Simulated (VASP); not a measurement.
# Si2W (I4/mmm) in VASP: a series of runs

The runs below take Si2W through single point, with r2SCAN+rVV10.

Program: VASP 6.6.1. These are calculated values, not measurements. Logs are shortened: lines on timing, memory, paths and dates and some standing lists are left out, and cuts for length are marked.

### 1 The cell of the first run

The structure is tetragonal, space group I4/mmm (No. 139). Conventional cell: a = 3.200 Å, b = 3.200 Å, c = 7.800 Å, α = 90.00°, β = 90.00°, γ = 90.00°. Within 3.4 Å of W (site symmetry 4/mmm) lie 10 Si at 2.60 to 2.61 Å and 4 W at 3.20 Å. Within 3.4 Å of Si (site symmetry 4mm) lie 9 Si at 2.57 to 3.20 Å and 5 W at 2.60 to 2.61 Å.

### 2 Single point, r2SCAN+rVV10

File POSCAR:

```
Si2W
1.0
   -1.6000000000      1.6000000000      3.9000000000
    1.6000000000     -1.6000000000      3.9000000000
    1.6000000000      1.6000000000     -3.9000000000
W Si
1 2
Direct
    0.0000000000      0.0000000000      0.0000000000
    0.3350000000      0.3350000000      0.0000000000
    0.6650000000      0.6650000000      0.0000000000
```

File INCAR.step1:

```
SYSTEM = Si2W
PREC = Accurate
ENCUT = 550
ISMEAR = 0
SIGMA = 0.1
LREAL = .False.
LASPH = .True.
NELM = 120
NBANDS = 18
GGA = PE
ALGO = Normal
EDIFF = 1E-5
LWAVE = .True.
LCHARG = .False.
GGA_COMPAT = .False.
```

File INCAR.step2:

```
SYSTEM = Si2W
PREC = Accurate
ENCUT = 550
EDIFF = 1E-6
ISMEAR = 0
SIGMA = 0.1
LREAL = .False.
LASPH = .True.
NELM = 120
ALGO = Normal
ISIF = 2
LWAVE = .False.
LCHARG = .False.
METAGGA = R2SCAN
LMIXTAU = .True.
LUSE_VDW = .True.
IVDW_NL = 2
BPARAM = 11.95
CPARAM = 0.0093
NBANDS = 18
ISTART = 1
GGA_COMPAT = .False.
```

File KPOINTS:

```
regular mesh
0
Gamma
  8 8 8
  0 0 0
```

Potentials or basis: VASP PAW PBE potentials, release 64 (W_sv, Si).

Command:

```console
$ cat potpaw_PBE.64/W_sv/POTCAR potpaw_PBE.64/Si/POTCAR > POTCAR
$ cp INCAR.step1 INCAR
$ mpirun -np 1 vasp_std > vasp.out
$ cp INCAR.step2 INCAR
$ mpirun -np 1 vasp_std > vasp.out
```

OUTCAR:

```text
SYSTEM = Si2W
   PREC = Accurate
   ENCUT = 550
   EDIFF = 1E-6
   ISMEAR = 0
   LREAL = .False.
   LASPH = .True.
   NELM = 120
   ISIF = 2
   METAGGA = R2SCAN
   IVDW_NL = 2
   BPARAM = 11.95
   ISTART = 1

 ion  position               nearest neighbor table
   1  0.000  0.000  0.000-   3 2.60   3 2.60   3 2.60   2 2.60   3 2.60   2 2.60   2 2.60   2 2.60
                             2 2.61   3 2.61
   2  0.335  0.335  0.000-   3 2.57   1 2.60   1 2.60   1 2.60   1 2.60   1 2.61   3 2.62   3 2.62
                             3 2.62   3 2.62
   3  0.665  0.665  0.000-   2 2.57   1 2.60   1 2.60   1 2.60   1 2.60   1 2.61   2 2.62   2 2.62
                             2 2.62   2 2.62

  LATTYP: Found a body centered tetragonal cell.
 ALAT       =     3.2000000000
 C/A-ratio  =     2.4375000000

  Lattice vectors:

 A1 = (  -1.6000000000,   1.6000000000,   3.9000000000)
 A2 = (   1.6000000000,  -1.6000000000,   3.9000000000)
 A3 = (   1.6000000000,   1.6000000000,  -3.9000000000)

Analysis of symmetry for initial positions (statically):
=====================================================================
 Subroutine PRICEL returns:
 Original cell was already a primitive cell.

 Routine SETGRP: Setting up the symmetry group for a
 body centered tetragonal supercell.

 Subroutine GETGRP returns: Found 16 space group operations
 (whereof 16 operations were pure point group operations)
 out of a pool of 16 trial point group operations.

The static configuration has the point symmetry D_4h.

Analysis of symmetry for dynamics (positions and initial velocities):
=====================================================================
 Subroutine PRICEL returns:
 Original cell was already a primitive cell.

 Routine SETGRP: Setting up the symmetry group for a
 body centered tetragonal supercell.

 Subroutine GETGRP returns: Found 16 space group operations
 (whereof 16 operations were pure point group operations)
 out of a pool of 16 trial point group operations.

The dynamic configuration has the point symmetry D_4h.

 Subroutine INISYM returns: Found 16 space group operations
 (whereof 16 operations are pure point group operations),
 and found     1 'primitive' translations

----------------------------------------------------------------------------------------

                                     Primitive cell

  volume of cell :      39.9360

  direct lattice vectors                    reciprocal lattice vectors
    -1.600000000  1.600000000  3.900000000     0.000000000  0.312500000  0.128205128
     1.600000000 -1.600000000  3.900000000     0.312500000  0.000000000  0.128205128
     1.600000000  1.600000000 -3.900000000     0.312500000  0.312500000  0.000000000

  length of vectors
     4.508880127  4.508880127  4.508880127     0.337776265  0.337776265  0.441941738

  position of ions in fractional coordinates (direct lattice)
     0.000000000  0.000000000  0.000000000
     0.335000000  0.335000000  0.000000000
     0.665000000  0.665000000  0.000000000

  ion indices of the primitive-cell ions
   primitive index   ion index
                 1           1
                 2           2
                 3           3

----------------------------------------------------------------------------------------

 KPOINTS: regular mesh

Automatic generation of k-mesh.
 Grid dimensions read from file:
 generate k-points for:    8    8    8

 Generating k-lattice:

  Cartesian coordinates                     Fractional coordinates (reciprocal lattice)
     0.000000000  0.039062500  0.016025641     0.125000000  0.000000000  0.000000000
     0.039062500  0.000000000  0.016025641     0.000000000  0.125000000  0.000000000
     0.039062500  0.039062500  0.000000000     0.000000000  0.000000000  0.125000000

  Length of vectors
     0.042222033  0.042222033  0.055242717

  Shift w.r.t. Gamma in fractional coordinates (k-lattice)
     0.000000000  0.000000000  0.000000000

 Subroutine IBZKPT returns following result:
 ===========================================

 Found     59 irreducible k-points:

 Following reciprocal coordinates:
            Coordinates               Weight
  0.000000  0.000000  0.000000      1.000000
  0.125000 -0.000000  0.000000      8.000000
  0.250000 -0.000000  0.000000      8.000000
  0.375000  0.000000  0.000000      8.000000
  0.500000 -0.000000  0.000000      4.000000
  0.125000  0.125000  0.000000      8.000000
[... 16 lines left out ...]
  0.250000  0.125000  0.125000     16.000000
  0.375000  0.125000  0.125000      8.000000
 [... further k-points ...]
   k-points           NKPTS =     59   k-points in BZ     NKDIM =     59   number of bands    NBANDS=     18
   number of dos      NEDOS =    301   number of ions     NIONS =      3
   total plane-waves  NPLWV =  46656
   dimension x,y,z NGX =    36 NGY =   36 NGZ =   36
   dimension x,y,z NGXF=    72 NGYF=   72 NGZF=   72
   ions per type =               1   2
   NGX,Y,Z   is equivalent  to a cutoff of  13.27, 13.27, 13.27 a.u.
   NGXF,Y,Z  is equivalent  to a cutoff of  26.55, 26.55, 26.55 a.u.
 SYSTEM =  Si2W
   PREC   = accura    normal or accurate (medium, high low for compatibility)
   ISTART =      1    job   : 0-new  1-cont  2-samecut
   ICHARG =      0    charge: 1-file 2-atom 10-const
   ISPIN  =      1    spin polarized calculation?
   LNONCOLLINEAR =      F non collinear calculations
   LSORBIT =      F    spin-orbit coupling
   LASPH  =      T    aspherical Exc in radial PAW
   ENCUT  =  550.0 eV  40.42 Ry    6.36 a.u.   8.62  8.62  8.62*2*pi/ulx,y,z
   NELM   =    120;   NELMIN=  2; NELMDL=  0     # of ELM steps
   EDIFF  = 0.1E-05   stopping-criterion for ELM
   LREAL  =      F    real-space projection
   EDIFFG = 0.1E-04   stopping-criterion for IOM
   NSW    =      0    number of steps for IOM
[... 5 lines left out ...]
   TEBEG  =    0.0;   TEEND  =   0.0 temperature during run
   PSTRESS=    0.0 pullay stress
   NELECT =      22.0000    total number of electrons
   NUPDOWN=      -1.0000    fix difference up-down
   EMIN   =  10.00;   EMAX   =-10.00  energy-range for DOS
   EFERMI =   0.00;   METHOD = LEGACY
   ISMEAR =     0;   SIGMA  =   0.10  broadening in eV -4-tet -1-fermi 0-gaus
   EFERMI_NEDOS =   21; number of points for ismear=-14 and -15
   IALGO  =     38    algorithm
   IMIX   =      4    mixing-type and parameters
     AMIX     =   0.40;   BMIX     =  1.00
     AMIX_MAG =   1.60;   BMIX_MAG =  1.00
  volume/ion in A,a.u.               =      13.31        89.83
  Fermi-wavevector in a.u.,A,eV,Ry     =   1.342026  2.536061 24.504546  1.801033
  Thomas-Fermi vector in A             =   2.470213
   LORBIT       =      0    0 simple, 1 ext, 2 COOP (PROOUT), +10 PAW based schemes
   METAGGA = R2SCAN    functional components
   LHFCALC =     F    Hartree Fock is set to
   AEXX    =    0.0000 exact exchange contribution
   IVDW_NL    =     2    kernel type
   BPARAM     =11.9500
   IVDW    =     0    specifies the selected vdW correction
   LEPSILON=     F    determine dielectric tensor
   LRPA    =     F    only Hartree local field effects (RPA)
 non-spin polarized calculation
 Gauss-broadening in eV      SIGMA  =   0.10
  energy-cutoff  :      550.00
  volume of cell :       39.94
 maximum number of plane-waves:      1195
 NGX is ok and might be reduce to    36
   NGX = 17   NGY = 17   NGZ = 17

 number of electron      21.9999999 magnetization

 Free energy of the ion-electron system (eV)
  ---------------------------------------------------
  ext. energy  EPLUGINS =         0.00000000
  ---------------------------------------------------
  free energy    TOTEN  =       -69.53346516 eV

  energy without entropy =      -69.53258345  energy(sigma->0) =      -69.53302430

 E-fermi :  11.9803     XC(G=0): -13.5806

 val. band max:       11.8189726080   @ k =  -0.3750   0.3750   0.3750
 cond. band min:      12.0227881188   @ k =  -0.3750   0.5000   0.3750
 fundamental gap:      0.2038155108
 Fermi energy:        11.9803193521

 k-point     1 :       0.0000    0.0000    0.0000
  band No.  band energies     occupation
      1     -63.6057      2.00000
      2     -27.2554      2.00000
      3     -27.2103      2.00000
      4     -27.2103      2.00000
      5      -2.8714      2.00000
      6       4.7603      2.00000
[... 10 lines left out ...]
     17      18.1659      0.00000
     18      18.1659      0.00000

 k-point     2 :       0.1250   -0.0000    0.0000
  band No.  band energies     occupation
      1     -63.6043      2.00000
      2     -27.2527      2.00000
      3     -27.2474      2.00000
      4     -27.2068      2.00000
      5      -2.5537      2.00000
      6       4.7829      2.00000
[... 10 lines left out ...]
     17      18.2666      0.00000
     18      19.1970      0.00000

 k-point     3 :       0.2500   -0.0000    0.0000
  band No.  band energies     occupation
      1     -63.6009      2.00000
      2     -27.3364      2.00000
      3     -27.2458      2.00000
      4     -27.1985      2.00000
      5      -1.6363      2.00000
      6       4.5192      2.00000
[... 10 lines left out ...]
     17      19.5394      0.00000
     18      21.3015      0.00000

 k-point     4 :       0.3750    0.0000    0.0000
  band No.  band energies     occupation
      1     -63.5976      2.00000
      2     -27.4239      2.00000
      3     -27.2389      2.00000
      4     -27.1901      2.00000
      5      -0.2229      2.00000
      6       3.2776      2.00000
[... 10 lines left out ...]
     17      19.5882      0.00000
     18      20.8358      0.00000

 k-point     5 :       0.5000   -0.0000    0.0000
  band No.  band energies     occupation
      1     -63.5962      2.00000
      2     -27.4597      2.00000
      3     -27.2361      2.00000
      4     -27.1866      2.00000
      5       1.3972      2.00000
      6       1.6386      2.00000
[... 10 lines left out ...]
     17      19.2314      0.00000
     18      19.2601      0.00000

 k-point     6 :       0.1250    0.1250    0.0000
  band No.  band energies     occupation
      1     -63.6029      2.00000
      2     -27.2516      2.00000
      3     -27.2453      2.00000
      4     -27.2417      2.00000
      5      -2.1526      2.00000
      6       4.4361      2.00000
[... 10 lines left out ...]
     17      19.0831      0.00000
     18      19.3301      0.00000

 k-point     7 :       0.2500    0.1250    0.0000
  band No.  band energies     occupation
      1     -63.5995      2.00000
      2     -27.3322      2.00000
      3     -27.2444      2.00000
      4     -27.2345      2.00000
      5      -1.1827      2.00000
      6       4.0907      2.00000
[... 10 lines left out ...]
     17      19.0174      0.00000
     18      20.9005      0.00000

 k-point     8 :       0.3750    0.1250    0.0000
  band No.  band energies     occupation
      1     -63.5962      2.00000
      2     -27.4188      2.00000
      3     -27.2365      2.00000
      4     -27.2256      2.00000
      5       0.2353      2.00000
      6       3.1514      2.00000
[... 10 lines left out ...]
     17      19.7876      0.00000
     18      21.2232      0.00000
[... 229 lines left out ...]
     17      18.7546      0.00000
     18      20.7163      0.00000

 k-point    20 :      -0.3750    0.3750    0.0000
  band No.  band energies     occupation
      1     -63.5897      2.00000
      2     -27.3968      2.00000
      3     -27.3902      2.00000
      4     -27.2156      2.00000
      5       1.0665      2.00000
      6       4.9882      2.00000
[... 10 lines left out ...]
     17      17.7168      0.00000
     18      21.1915      0.00000

 k-point    21 :       0.5000    0.5000    0.0000
  band No.  band energies     occupation
      1     -63.5870      2.00000
      2     -27.4240      2.00000
      3     -27.4207      2.00000
      4     -27.2092      2.00000
      5       1.9543      2.00000
      6       4.5830      2.00000
[... 10 lines left out ...]
     17      17.8013      0.00000
     18      19.7526      0.00000

 k-point    22 :       0.1250    0.1250    0.1250
  band No.  band energies     occupation
      1     -63.5963      2.00000
      2     -27.3254      2.00000
      3     -27.3166      2.00000
      4     -27.2331      2.00000
      5      -0.6943      2.00000
      6       4.8091      2.00000
[... 10 lines left out ...]
     17      17.7282      0.00000
     18      21.2027      0.00000

 k-point    23 :       0.2500    0.1250    0.1250
  band No.  band energies     occupation
      1     -63.5930      2.00000
      2     -27.4062      2.00000
      3     -27.3100      2.00000
      4     -27.2257      2.00000
      5       0.5624      2.00000
      6       3.7111      2.00000
[... 10 lines left out ...]
     17      18.9180      0.00000
     18      21.1123      0.00000

 k-point    24 :       0.3750    0.1250    0.1250
  band No.  band energies     occupation
      1     -63.5916      2.00000
      2     -27.4411      2.00000
      3     -27.3056      2.00000
      4     -27.2227      2.00000
      5       1.8630      2.00000
      6       2.3795      2.00000
[... 10 lines left out ...]
     17      19.5323      0.00000
     18      21.0517      0.00000

 [... further k-points ...]

------------------------ aborting loop because EDIFF is reached ----------------------------------------

  FORCE on cell =-STRESS in cart. coord.  units (eV):
  Direction    XX          YY          ZZ          XY          YZ          ZX
  --------------------------------------------------------------------------------------
  -------------------------------------------------------------------------------------
  Total        0.4387563      0.4387563      0.0542825      0.0000000     -0.0000000     -0.0000000
  in kB       17.6022991     17.6022991      2.1777382      0.0000000     -0.0000000     -0.0000000
  external PRESSURE =      12.4607788 kB  Pullay stress =       0.0000000 kB

 VOLUME and BASIS-vectors are now :
 -----------------------------------------------------------------------------
  energy-cutoff  :      550.00
  volume of cell :       39.94
      direct lattice vectors                 reciprocal lattice vectors
    -1.600000000  1.600000000  3.900000000     0.000000000  0.312500000  0.128205128
     1.600000000 -1.600000000  3.900000000     0.312500000  0.000000000  0.128205128
     1.600000000  1.600000000 -3.900000000     0.312500000  0.312500000  0.000000000

 POSITION                                       TOTAL-FORCE (eV/Angst)
 -----------------------------------------------------------------------------------
      0.00000      0.00000      0.00000        -0.000000     -0.000000      0.000000
      0.00000      0.00000      2.61300         0.000000      0.000000     -0.025553
      0.00000      0.00000      5.18700         0.000000      0.000000      0.025553
 -----------------------------------------------------------------------------------
    total drift:                                0.000000     -0.000000     -0.000000

  FREE ENERGIE OF THE ION-ELECTRON SYSTEM (eV)
  ---------------------------------------------------
  free  energy   TOTEN  =       -69.5334651552 eV

  energy  without entropy=      -69.5325834508  energy(sigma->0) =      -69.53302430
```

Run time: 6 min. Hardware: 1 thread of Oxide Virtual Turin-like, shared host; peak memory 0.38 GiB.

Results:

| Quantity | Value |
| --- | --- |
| Free energy | -69.5335 eV |
| Pressure | 1.2 GPa |
| Largest force | 0.026 eV/Å |
| Band gap on the k mesh | zero (bands 11 and 12 overlap by 1.25 eV) |

Forces in eV/Å, atoms in the order of the input:
```
W    0.000  0.000  0.000
Si   0.000  0.000 -0.026
Si   0.000  0.000  0.026
```

Caveat: the PAW data sets were made with another functional, which shifts forces and pressure a little; spin-orbit coupling is left out, which moves the levels of the heavy elements.

[end of part 1 of 2]

The gap in the log of VASP goes by the Fermi energy; the results here count the filled bands.